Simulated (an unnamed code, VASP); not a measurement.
**Two plane-wave programs on Be3Te2S**

```
CELL_PARAMETERS angstrom
5.71788 -3.28995 0.00000
5.71788 3.28995 0.00000
0.00000 0.00000 6.26890
ATOMIC_POSITIONS crystal
Be 0.86362 0.13638 0.84577
Be 0.13638 0.86362 0.34577
Be 0.16397 0.53685 0.88948
Be 0.83603 0.46315 0.38948
Be 0.53685 0.16397 0.38948
Be 0.46315 0.83603 0.88948
Te 0.16795 0.50679 0.50104
Te 0.83205 0.49321 0.00104
Te 0.50679 0.16795 0.00104
Te 0.49321 0.83205 0.50104
S 0.84543 0.15457 0.49819
S 0.15457 0.84543 0.99819
```

Alike in both runs: functional PBE; k mesh 4 × 4 × 4; occupations gaussian, width 0.02 eV; no spin polarisation.

The unnamed code relaxed the structure, and its values are those at the end. VASP's run is a single point on that final structure, the one shown.

```csv
,VASP,unnamed code
version,VASP 6.6.1,unnamed code
potentials or method,"VASP PAW PBE potentials, release 64 (Be, Te, S)","scalar-relativistic, plane waves, PAW"
plane-wave cutoff (eV),520,420
valence electrons in the cell,48,88
```

```csv
,VASP,unnamed code,unnamed code less VASP
gap on the k mesh at the Fermi level (eV),2.55,2.56,+0.009
least direct gap on the mesh (eV),2.62,2.63,+0.010
pressure (GPa),0.1,0.0,-0.11
rms of the force components (eV/Å),0.006,0.003,-0.0038
```

VASP's potentials hold 48 valence electrons a cell and the unnamed code's 88, so a difference there can come from the potentials and not from the codes.

Spin-orbit coupling is off throughout.

How long it took:

|  | unnamed code | VASP |
| --- | --- | --- |
| wall time | 93 s | not given |
| run on | 1 thread | 1 core |
| processor | AMD EPYC 7R43 (Zen 3) | Intel Xeon Platinum 8259CL (Skylake/Cascade Lake) |
| launch command | `dft run input.yaml --threads 1 --pin off --max-ram 2560MiB --backend cpu --events-out ev --progress --plain --runs-dir out` | `mpirun -np 1 vasp_std > vasp.out` |

Each run was timed once on a host shared with other jobs, which can slow it. The unnamed code's time covers its whole relaxation, of 4 steps. The unnamed code was a development build. These times show the scale of the cost.
